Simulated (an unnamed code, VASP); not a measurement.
Ba: VASP beside the unnamed code

```
Ba
1.0
     0.00000    3.25775    3.25775
     3.25775    0.00000    3.25775
     3.25775    3.25775    0.00000
Ba
2
Direct
  0.87500 0.87500 0.87500
  0.12500 0.12500 0.12500
```

Change from the starting cell: volume scaled by 0.68, LAPW.

Alike in both runs: task single point; functional PBEsol; k mesh 9 × 9 × 9; occupations fermi-dirac, width 0.05 eV; no spin polarisation.

|  | VASP | unnamed code |
| --- | --- | --- |
| version | VASP 6.6.1 | unnamed code |
| potentials or method | VASP PAW PBE potentials, release 64 (Ba_sv), cutoff 520 eV | all-electron LAPW, scalar-relativistic |

VASP gave:

- pressure (GPa): 22.0

Q: What did the unnamed code give for the same quantities?

A: Pressure (GPa): 18.3.

VASP's potentials were made for PBE, not for PBEsol. The unnamed code ran all-electron here, and VASP with PAW potentials.

Neither program's run includes spin-orbit coupling.

Time and hardware:

- unnamed code: 16 s of wall time on 1 thread of an Arm Neoverse V1, started by `dft run input.yaml --threads 1 --pin off --max-ram 2048MiB --backend cpu --events-out ev --progress --plain --runs-dir out`.

Each run was timed once on a host shared with other jobs, which can slow it. A time includes anything else that the run computed. The unnamed code was a development build.
